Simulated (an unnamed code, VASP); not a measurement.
# Two plane-wave programs on TiO

```
CELL_PARAMETERS angstrom
2.85147 -0.01867 0.02528
-1.44190 2.50072 -0.01402
0.04936 -0.00310 5.63667
ATOMIC_POSITIONS crystal
Ti 0.36304 0.67074 0.25687
Ti 0.68647 0.33455 0.72170
O 0.01988 0.06817 0.99151
O 0.05800 0.02437 0.49667
```

Change from the starting cell: kmesh displaced: [6, 6, 2] Gamma-centred.

Alike in both runs: task single point; functional PBEsol; k mesh 6 × 6 × 2; occupations gaussian, width 0.1 eV; no spin polarisation.

|  | VASP | unnamed code |
| --- | --- | --- |
| version | VASP 6.6.1 | unnamed code |
| potentials or method | VASP PAW PBE potentials, release 64 (Ti_sv, O), cutoff 520 eV | scalar-relativistic, plane waves, PAW |
| valence electrons in the cell | 36 | 36 |

VASP gave:

| Property | Result |
| --- | --- |
| gap on the k mesh at the Fermi level (eV) | none |
| pressure (GPa) | -9.4 |
| traceless stress, the component that is largest in VASP (GPa) | -3.70 |
| rms of the force components (eV/Å) | 1.038 |

**Question.** Estimate the unnamed code's values.

**Answer.** gap on the k mesh at the Fermi level (eV): none; pressure (GPa): -10.0; traceless stress, the component that is largest in VASP (GPa): -3.79; rms of the force components (eV/Å): 1.027.

VASP's potentials were made for PBE, not for PBEsol. Atom by atom the forces differ by 0.012 eV/Å (rms over components). A gap of «none» marks a metal or a gap that the smearing closes. With one functional, cell and mesh, what is left measures potentials, basis and numerics.

The k mesh is coarse, so the values compare programs but aren't converged.

Run times:

|  | VASP | unnamed code |
| --- | --- | --- |
| wall time | not given | 4.7 s |
| run on | 1 core | 1 thread |
| processor | Intel Xeon 8259CL | Intel Xeon Platinum 8259CL (Skylake/Cascade Lake) |
| launch command | `mpirun -np 1 vasp_std > vasp.out` | `dft run input.yaml --threads 1 --pin off --max-ram 2560MiB --backend cpu --events-out ev --progress --plain --runs-dir out` |

Each run was timed once on a host shared with other jobs, which can slow it. A run may also have computed things that aren't shown. The unnamed code was a development build.
